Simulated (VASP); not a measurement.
# K2H (Fm-3m) in VASP: single point with PBE

Aim: the single point of K2H with PBE.

Program: VASP 6.6.1. These are calculated values, not measurements. Logs are shortened: lines on timing, memory, paths and dates and some standing lists are left out, and cuts for length are marked.

**1. The cell of the first run**

Symmetry: Fm-3m, No. 225, cubic system. The conventional cell has a = 6.654 Å, b = 6.654 Å, c = 6.654 Å, α = 90.00°, β = 90.00°, γ = 90.00°. Within 3.8 Å of K (site symmetry -43m) lie 4 H at 2.88 Å and 6 K at 3.33 Å. Within 3.8 Å of H (site symmetry m-3m) lie 8 K at 2.88 Å.

The cell was generated, and may not be a known phase.

**2. Single point, PBE**

Contents of INCAR:

```
PREC = Accurate
ENCUT = 500
EDIFF = 1E-6
ISMEAR = 0
SIGMA = 0.1
LREAL = F
LASPH = T
NELM = 120
ALGO = Normal
ISIF = 2
LWAVE = F
LCHARG = F
GGA = PE
NBANDS = 16
GGA_COMPAT = F
```

Contents of KPOINTS:

```
Automatic mesh
0
Gamma
  4 4 4
```

Contents of POSCAR:

```
K2H
1.0
    0.0000000000      3.3269056100      3.3269056100
    3.3269056100      0.0000000000      3.3269056100
    3.3269056100      3.3269056100      0.0000000000
K H
2 1
Direct
    0.2500000000      0.2500000000      0.2500000000
    0.7500000000      0.7500000000      0.7500000000
    0.0000000000      0.0000000000      0.0000000000
```

Potentials or basis: VASP PAW PBE potentials, release 64 (K_sv, H).

The run is started by

```bash
cat potpaw_PBE.64/K_sv/POTCAR potpaw_PBE.64/H/POTCAR > POTCAR
mpirun -np 1 vasp_std > vasp.out
```

OUTCAR:

```text
PREC = Accurate
   ENCUT = 500
   EDIFF = 1E-6
   ISMEAR = 0
   LREAL = F
   LASPH = T
   NELM = 120
   ISIF = 2
   GGA = PE

 ion  position               nearest neighbor table
   1  0.250  0.250  0.250-   2 3.33   2 3.33   2 3.33   2 3.33   2 3.33   2 3.33
   2  0.750  0.750  0.750-   1 3.33   1 3.33   1 3.33   1 3.33   1 3.33   1 3.33
   3  0.000  0.000  0.000-

  LATTYP: Found a face centered cubic cell.
 ALAT       =     6.6538112200

  Lattice vectors:

 A1 = (   0.0000000000,   3.3269056100,   3.3269056100)
 A2 = (   3.3269056100,   0.0000000000,   3.3269056100)
 A3 = (   3.3269056100,   3.3269056100,   0.0000000000)

Analysis of symmetry for initial positions (statically):
=====================================================================
 Subroutine PRICEL returns:
 Original cell was already a primitive cell.

 Routine SETGRP: Setting up the symmetry group for a
 face centered cubic supercell.

 Subroutine GETGRP returns: Found 48 space group operations
 (whereof 48 operations were pure point group operations)
 out of a pool of 48 trial point group operations.

The static configuration has the point symmetry O_h .

Analysis of symmetry for dynamics (positions and initial velocities):
=====================================================================
 Subroutine PRICEL returns:
 Original cell was already a primitive cell.

 Routine SETGRP: Setting up the symmetry group for a
 face centered cubic supercell.

 Subroutine GETGRP returns: Found 48 space group operations
 (whereof 48 operations were pure point group operations)
 out of a pool of 48 trial point group operations.

The dynamic configuration has the point symmetry O_h .

 Subroutine INISYM returns: Found 48 space group operations
 (whereof 48 operations are pure point group operations),
 and found     1 'primitive' translations

----------------------------------------------------------------------------------------

                                     Primitive cell

  volume of cell :      73.6464

  direct lattice vectors                    reciprocal lattice vectors
     0.000000000  3.326905610  3.326905610    -0.150289806  0.150289806  0.150289806
     3.326905610  0.000000000  3.326905610     0.150289806 -0.150289806  0.150289806
     3.326905610  3.326905610  0.000000000     0.150289806  0.150289806 -0.150289806

  length of vectors
     4.704955034  4.704955034  4.704955034     0.260309581  0.260309581  0.260309581

  position of ions in fractional coordinates (direct lattice)
     0.250000000  0.250000000  0.250000000
     0.750000000  0.750000000  0.750000000
     0.000000000  0.000000000  0.000000000

  ion indices of the primitive-cell ions
   primitive index   ion index
                 1           1
                 2           2
                 3           3

----------------------------------------------------------------------------------------

 KPOINTS: Automatic mesh

Automatic generation of k-mesh.
 Grid dimensions read from file:
 generate k-points for:    4    4    4

 Generating k-lattice:

  Cartesian coordinates                     Fractional coordinates (reciprocal lattice)
    -0.037572452  0.037572452  0.037572452     0.250000000  0.000000000  0.000000000
     0.037572452 -0.037572452  0.037572452     0.000000000  0.250000000  0.000000000
     0.037572452  0.037572452 -0.037572452     0.000000000  0.000000000  0.250000000

  Length of vectors
     0.065077395  0.065077395  0.065077395

  Shift w.r.t. Gamma in fractional coordinates (k-lattice)
     0.000000000  0.000000000  0.000000000

 Subroutine IBZKPT returns following result:
 ===========================================

 Found      8 irreducible k-points:

 Following reciprocal coordinates:
            Coordinates               Weight
  0.000000  0.000000  0.000000      1.000000
  0.250000  0.000000  0.000000      8.000000
  0.500000  0.000000  0.000000      4.000000
  0.250000  0.250000  0.000000      6.000000
  0.500000  0.250000  0.000000     24.000000
 -0.250000  0.250000  0.000000     12.000000
  0.500000  0.500000  0.000000      3.000000
 -0.250000  0.500000  0.250000      6.000000
   k-points           NKPTS =      8   k-points in BZ     NKDIM =      8   number of bands    NBANDS=     16
   number of dos      NEDOS =    301   number of ions     NIONS =      3
   total plane-waves  NPLWV =  46656
   dimension x,y,z NGX =    36 NGY =   36 NGZ =   36
   dimension x,y,z NGXF=    72 NGYF=   72 NGZF=   72
   ions per type =               2   1
   NGX,Y,Z   is equivalent  to a cutoff of  12.72, 12.72, 12.72 a.u.
   NGXF,Y,Z  is equivalent  to a cutoff of  25.44, 25.44, 25.44 a.u.
 SYSTEM =  unknown system
   PREC   = accura    normal or accurate (medium, high low for compatibility)
   ISTART =      0    job   : 0-new  1-cont  2-samecut
   ICHARG =      2    charge: 1-file 2-atom 10-const
   ISPIN  =      1    spin polarized calculation?
   LNONCOLLINEAR =      F non collinear calculations
   LSORBIT =      F    spin-orbit coupling
   LASPH  =      T    aspherical Exc in radial PAW
   ENCUT  =  500.0 eV  36.75 Ry    6.06 a.u.   8.58  8.58  8.58*2*pi/ulx,y,z
   NELM   =    120;   NELMIN=  2; NELMDL= -5     # of ELM steps
   EDIFF  = 0.1E-05   stopping-criterion for ELM
   LREAL  =      F    real-space projection
[... 7 lines left out ...]
   TEBEG  =    0.0;   TEEND  =   0.0 temperature during run
   PSTRESS=    0.0 pullay stress
   NELECT =      19.0000    total number of electrons
   NUPDOWN=      -1.0000    fix difference up-down
   EMIN   =  10.00;   EMAX   =-10.00  energy-range for DOS
   EFERMI =   0.00;   METHOD = LEGACY
   ISMEAR =     0;   SIGMA  =   0.10  broadening in eV -4-tet -1-fermi 0-gaus
   EFERMI_NEDOS =   21; number of points for ismear=-14 and -15
   IALGO  =     38    algorithm
   IMIX   =      4    mixing-type and parameters
     AMIX     =   0.40;   BMIX     =  1.00
     AMIX_MAG =   1.60;   BMIX_MAG =  1.00
  volume/ion in A,a.u.               =      24.55       165.66
  Fermi-wavevector in a.u.,A,eV,Ry     =   1.042179  1.969432 14.777785  1.086137
  Thomas-Fermi vector in A             =   2.176832
   LORBIT       =      0    0 simple, 1 ext, 2 COOP (PROOUT), +10 PAW based schemes
   GGA     = PE    functional components
   LHFCALC =     F    Hartree Fock is set to
   AEXX    =    0.0000 exact exchange contribution
   IVDW    =     0    specifies the selected vdW correction
   LEPSILON=     F    determine dielectric tensor
   LRPA    =     F    only Hartree local field effects (RPA)
 non-spin polarized calculation
 Gauss-broadening in eV      SIGMA  =   0.10
  energy-cutoff  :      500.00
  volume of cell :       73.65
 maximum number of plane-waves:      1893
 NGX is ok and might be reduce to    36

 number of electron      18.9999996 magnetization

 Free energy of the ion-electron system (eV)
  ---------------------------------------------------
  ext. energy  EPLUGINS =         0.00000000
  ---------------------------------------------------
  free energy    TOTEN  =        -4.58860819 eV

  energy without entropy =       -4.55154942  energy(sigma->0) =       -4.57007880

 E-fermi :   1.9609     XC(G=0):  -7.8648

 val. band max:        1.9289727230   @ k =  -0.2500   0.2500   0.0000
 cond. band min:       1.9652352076   @ k =   0.5000   0.2500   0.0000
 fundamental gap:      0.0362624846
 Fermi energy:         1.9609391307

 k-point     1 :       0.0000    0.0000    0.0000
  band No.  band energies     occupation
      1     -30.3159      2.00000
      2     -30.0624      2.00000
      3     -13.9516      2.00000
      4     -13.9516      2.00000
      5     -13.9516      2.00000
      6     -13.4231      2.00000
[... 8 lines left out ...]
     15       4.8435      0.00000
     16      10.2497      0.00000

 k-point     2 :       0.2500    0.0000    0.0000
  band No.  band energies     occupation
      1     -30.2774      2.00000
      2     -30.0982      2.00000
      3     -13.9100      2.00000
      4     -13.8849      2.00000
      5     -13.8849      2.00000
      6     -13.5502      2.00000
[... 8 lines left out ...]
     15       6.1384      0.00000
     16       8.4936      0.00000

 k-point     3 :       0.5000    0.0000    0.0000
  band No.  band energies     occupation
      1     -30.1865      2.00000
      2     -30.1864      2.00000
      3     -13.7771      2.00000
      4     -13.7658      2.00000
      5     -13.7098      2.00000
      6     -13.7098      2.00000
[... 8 lines left out ...]
     15       6.3880      0.00000
     16       7.2358      0.00000

 k-point     4 :       0.2500    0.2500    0.0000
  band No.  band energies     occupation
      1     -30.2715      2.00000
      2     -30.1026      2.00000
      3     -14.0137      2.00000
      4     -14.0137      2.00000
      5     -13.8437      2.00000
      6     -13.6259      2.00000
[... 8 lines left out ...]
     15       6.7410      0.00000
     16       7.2634      0.00000

 k-point     5 :       0.5000    0.2500    0.0000
  band No.  band energies     occupation
      1     -30.2152      2.00000
      2     -30.1556      2.00000
      3     -14.0798      2.00000
      4     -13.9898      2.00000
      5     -13.9673      2.00000
      6     -13.4716      2.00000
[... 8 lines left out ...]
     15       6.7730      0.00000
     16       7.1463      0.00000

 k-point     6 :      -0.2500    0.2500    0.0000
  band No.  band energies     occupation
      1     -30.2284      2.00000
      2     -30.1439      2.00000
      3     -14.0846      2.00000
      4     -13.8092      2.00000
      5     -13.7591      2.00000
      6     -13.6914      2.00000
[... 8 lines left out ...]
     15       7.0806      0.00000
     16       7.3442      0.00000

 k-point     7 :       0.5000    0.5000    0.0000
  band No.  band energies     occupation
      1     -30.2264      2.00000
      2     -30.1422      2.00000
      3     -14.2308      2.00000
      4     -14.0745      2.00000
      5     -14.0745      2.00000
      6     -13.3482      2.00000
[... 8 lines left out ...]
     15       6.3810      0.00000
     16       7.6282      0.00000

 k-point     8 :      -0.2500    0.5000    0.2500
  band No.  band energies     occupation
      1     -30.1846      2.00000
      2     -30.1846      2.00000
      3     -14.1602      2.00000
      4     -14.1472      2.00000
      5     -13.7237      2.00000
      6     -13.7237      2.00000
[... 8 lines left out ...]
     15       6.5894      0.00000
     16       6.8080      0.00000

------------------------ aborting loop because EDIFF is reached ----------------------------------------

  FORCE on cell =-STRESS in cart. coord.  units (eV):
  Direction    XX          YY          ZZ          XY          YZ          ZX
  --------------------------------------------------------------------------------------
  -------------------------------------------------------------------------------------
  Total        1.9349644      1.9349644      1.9349644     -0.0000000     -0.0000000     -0.0000000
  in kB       42.0951574     42.0951574     42.0951574     -0.0000000     -0.0000000     -0.0000000
  external PRESSURE =      42.0951574 kB  Pullay stress =       0.0000000 kB

 VOLUME and BASIS-vectors are now :
 -----------------------------------------------------------------------------
  energy-cutoff  :      500.00
  volume of cell :       73.65
      direct lattice vectors                 reciprocal lattice vectors
     0.000000000  3.326905610  3.326905610    -0.150289806  0.150289806  0.150289806
     3.326905610  0.000000000  3.326905610     0.150289806 -0.150289806  0.150289806
     3.326905610  3.326905610  0.000000000     0.150289806  0.150289806 -0.150289806

 POSITION                                       TOTAL-FORCE (eV/Angst)
 -----------------------------------------------------------------------------------
      1.66345      1.66345      1.66345        -0.000000      0.000000      0.000000
      4.99036      4.99036      4.99036         0.000000     -0.000000     -0.000000
      0.00000      0.00000      0.00000         0.000000      0.000000      0.000000
 -----------------------------------------------------------------------------------
    total drift:                                0.000000      0.000000      0.000000

  FREE ENERGIE OF THE ION-ELECTRON SYSTEM (eV)
  ---------------------------------------------------
  free  energy   TOTEN  =        -4.5886081864 eV

  energy  without entropy=       -4.5515494154  energy(sigma->0) =       -4.57007880
```

Wall time 8.9 s (1 thread of Intel Xeon (Emerald Rapids), shared host); peak memory 0.2 GiB.

What came out:

- Free energy: -4.5886 eV
- Pressure: 4.2 GPa
- Band gap on the k mesh: zero (an odd number of electrons rules out a gap without spin polarisation)

Caveat: the k points lie up to 0.41 Å⁻¹ apart, too coarse for converged energies and pressures of a metal.

The gap in the log of VASP goes by the Fermi energy; the results here count the filled bands.